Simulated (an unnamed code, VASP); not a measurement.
**Two plane-wave programs on P**

File INCAR:

```
SYSTEM = P
PREC = Accurate
ENCUT = 520
EDIFF = 1E-7
ISMEAR = 0
SIGMA = 0.05
LREAL = Auto
LASPH = .True.
NELM = 80
ALGO = Normal
ISIF = 2
LWAVE = .False.
LCHARG = .True.
LDIPOL = .True.
IDIPOL = 3
DIPOL = 0.5 0.5 0.500
GGA = PE
LVHAR = .True.
LVACPOTAV = .True.
NBANDS = 54
KPAR = 2
```

KPOINTS

```
regular mesh
0
Gamma
  10 8 1
  0 0 0
```

File POSCAR:

```
P
1.0
    3.3104324780      0.0000000000      0.0000000000
    0.0000000000      4.5577727481      0.0000000000
    0.0000000000      0.0000000000     34.0514131420
P
16
Direct
    0.5000000000      0.9137202409      0.2202551762
    0.0000000000      0.5862797591      0.2202551762
    0.5000000000      0.0862797591      0.2826096944
    0.0000000000      0.4137202409      0.2826096944
    0.0000000000      0.9137202409      0.3859668860
    0.5000000000      0.5862797591      0.3859668860
    0.0000000000      0.0862797591      0.4483214042
    0.5000000000      0.4137202409      0.4483214042
    0.5000000000      0.9137202409      0.5516785958
    0.0000000000      0.5862797591      0.5516785958
    0.5000000000      0.0862797591      0.6140331140
    0.0000000000      0.4137202409      0.6140331140
    0.0000000000      0.9137202409      0.7173903056
    0.5000000000      0.5862797591      0.7173903056
    0.0000000000      0.0862797591      0.7797448238
    0.5000000000      0.4137202409      0.7797448238
```

Input for the unnamed code:

```yaml
crystal:
  lattice:
    - [3.310432478, 0.0, 0.0]
    - [0.0, 4.5577727481, 0.0]
    - [0.0, 0.0, 34.051413142]
  atoms:
    - { symbol: P, position: [0.5, 0.9137202409, 0.2202551762] }
    - { symbol: P, position: [0.0, 0.5862797591, 0.2202551762] }
    - { symbol: P, position: [0.5, 0.0862797591, 0.2826096944] }
    - { symbol: P, position: [0.0, 0.4137202409, 0.2826096944] }
    - { symbol: P, position: [0.0, 0.9137202409, 0.385966886] }
    - { symbol: P, position: [0.5, 0.5862797591, 0.385966886] }
    - { symbol: P, position: [0.0, 0.0862797591, 0.4483214042] }
    - { symbol: P, position: [0.5, 0.4137202409, 0.4483214042] }
    - { symbol: P, position: [0.5, 0.9137202409, 0.5516785958] }
    - { symbol: P, position: [0.0, 0.5862797591, 0.5516785958] }
    - { symbol: P, position: [0.5, 0.0862797591, 0.614033114] }
    - { symbol: P, position: [0.0, 0.4137202409, 0.614033114] }
    - { symbol: P, position: [0.0, 0.9137202409, 0.7173903056] }
    - { symbol: P, position: [0.5, 0.5862797591, 0.7173903056] }
    - { symbol: P, position: [0.0, 0.0862797591, 0.7797448238] }
    - { symbol: P, position: [0.5, 0.4137202409, 0.7797448238] }
basis:
  ecutwfc: 420
kpoints:
  mp_grid: { grid: [10, 8, 1] }
hamiltonian:
  xc: pbe
scf:
  occupations: { method: gaussian, width: 0.05 }
output:
  forces: true
  stress: true
  eigenvalues: true
  write_density: true
  write_potential: true
  elf: true
  volumetric_format: npy
efield:
  axis: 3
  dipole_correction: true
  ramp_width: 0.04
```

Alike in both runs: task single point; functional PBE; k mesh 10 × 8 × 1; occupations gaussian, width 0.05 eV; no spin polarisation.

|  | VASP | unnamed code |
| --- | --- | --- |
| version | VASP 6.6.1 | unnamed code |
| potentials or method | VASP PAW PBE potentials, release 64 (P) | scalar-relativistic, plane waves, PAW |
| plane-wave cutoff (eV) | 520 | 420 |
| valence electrons in the cell | 80 | 80 |

|  | VASP | unnamed code | unnamed code less VASP |
| --- | --- | --- | --- |
| gap on the k mesh at the Fermi level (eV) | 0.32 | 0.31 | -0.017 |
| least direct gap on the mesh (eV) | 0.32 | 0.31 | -0.017 |
| rms of the force components (eV/Å) | 0.040 | 0.014 | -0.0257 |

Atom by atom the forces differ by 0.029 eV/Å (rms over components). The functional is the same, so the differences come from potentials, cutoffs and numerics.

Run times:

- unnamed code: 209 s of wall time on 1 thread of an Intel Xeon at 2.5 GHz (Skylake/Cascade Lake), started by `dft run input.yaml --threads 1 --pin off --max-ram 2560MiB --backend cpu --events-out ev --progress --plain --runs-dir out`.

Each time is that of a single run on a host shared with other jobs, which can slow it. A time includes anything else that the run computed. The unnamed code was a development build.
